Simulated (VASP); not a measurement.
Crystal: HfO2.

```
Hf O
1.0
     5.08365    0.00000    0.00000
     0.00000    5.15090    0.00000
    -0.85290    0.00000    5.17887
Hf O
4 8
Direct
  0.27550 0.46030 0.70800
  0.72450 0.96030 0.79200
  0.72450 0.53970 0.29200
  0.27550 0.03970 0.20800
  0.07420 0.16840 0.84670
  0.92580 0.66840 0.65330
  0.92580 0.83160 0.15330
  0.07420 0.33160 0.34670
  0.44870 0.74190 0.98010
  0.55130 0.24190 0.51990
  0.55130 0.25810 0.01990
  0.44870 0.75810 0.48010
```

Base run:

- Program: VASP 6.6.1
- Functional: RPBE
- Dispersion: D4
- Potentials or basis: VASP PAW PBE potentials, release 64 (Hf_pv, O)
- Cutoff: 520 eV
- k mesh: 5 × 5 × 5
- Occupations: fermi-dirac, width 0.05 eV
- Spin: no spin polarisation

Its results: band gap on the k mesh 4.32 eV (least direct gap 4.38 eV); pressure 5.2 GPa; largest force 0.532 eV/Å.

The run is repeated on the same cell with these changes: functional from RPBE to PBE. What comes out?

Band gap on the k mesh 4.24 eV (least direct gap 4.30 eV); pressure 4.7 GPa; largest force 0.512 eV/Å.

PBE binds more tightly than RPBE, so the same cell stands under less pressure.

Caveats: the cell stands under pressure; spin-orbit coupling is left out, which moves the levels of the heavy elements; the PAW data sets were made with another functional, which shifts forces and pressure a little (at least some runs).

A k mesh can miss the band edges.

Wall time of the runs with 12 atoms in the input: RPBE+D4 single point, 3.9 min on one MPI rank of Intel Xeon Platinum 8488C (Sapphire Rapids); PBE+D4 single point, 6.5 min on one MPI rank of Intel Xeon Platinum 8259CL (Skylake/Cascade Lake). Launch command: `mpirun -np 1 vasp_std > vasp.out`. Each time covers all that its run computed. The hosts were shared with other jobs, which can slow a run.
